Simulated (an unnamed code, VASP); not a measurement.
# One calculation of Ca3O2, two programs

```
Ca O
1.0
     1.74554    1.00779    8.81440
    -1.74554    1.00779    8.81440
     0.00000   -2.01558    8.81440
Ca O
3 2
Direct
  0.00000 0.00000 0.00000
  0.22868 0.22868 0.22868
  0.77132 0.77132 0.77132
  0.38588 0.38588 0.38588
  0.61412 0.61412 0.61412
```

Alike in both runs: functional PBE; k mesh 6 × 6 × 6; occupations gaussian, width 0.1 eV; no spin polarisation.

The unnamed code relaxed the structure, and its values are those at the end. VASP's run is a single point on that final structure, the one shown.

```csv
,VASP,unnamed code
version,VASP 6.6.1,unnamed code
potentials or method,"VASP PAW PBE potentials, release 64 (Ca_sv, O)","scalar-relativistic, plane waves, PAW"
plane-wave cutoff (eV),520,420
valence electrons in the cell,42,42
```

|  | VASP | unnamed code | unnamed code less VASP |
| --- | --- | --- | --- |
| gap on the k mesh at the Fermi level (eV) | none | none | - |
| pressure (GPa) | 0.2 | -0.1 | -0.30 |
| rms of the force components (eV/Å) | 0.018 | 0.009 | -0.0094 |

A gap of «none» marks a metal or a gap that the smearing closes.

Time and hardware:

- unnamed code: 47 s of wall time on 1 thread of an Arm Neoverse V1, started by `dft run input.yaml --threads 1 --pin off --max-ram 2560MiB --backend cpu --events-out ev --progress --plain --runs-dir out`.

Each time is that of a single run on a host shared with other jobs, which can slow it. The unnamed code's time covers its whole relaxation, of 8 steps. The unnamed code was a development build. These times show the scale of the cost.
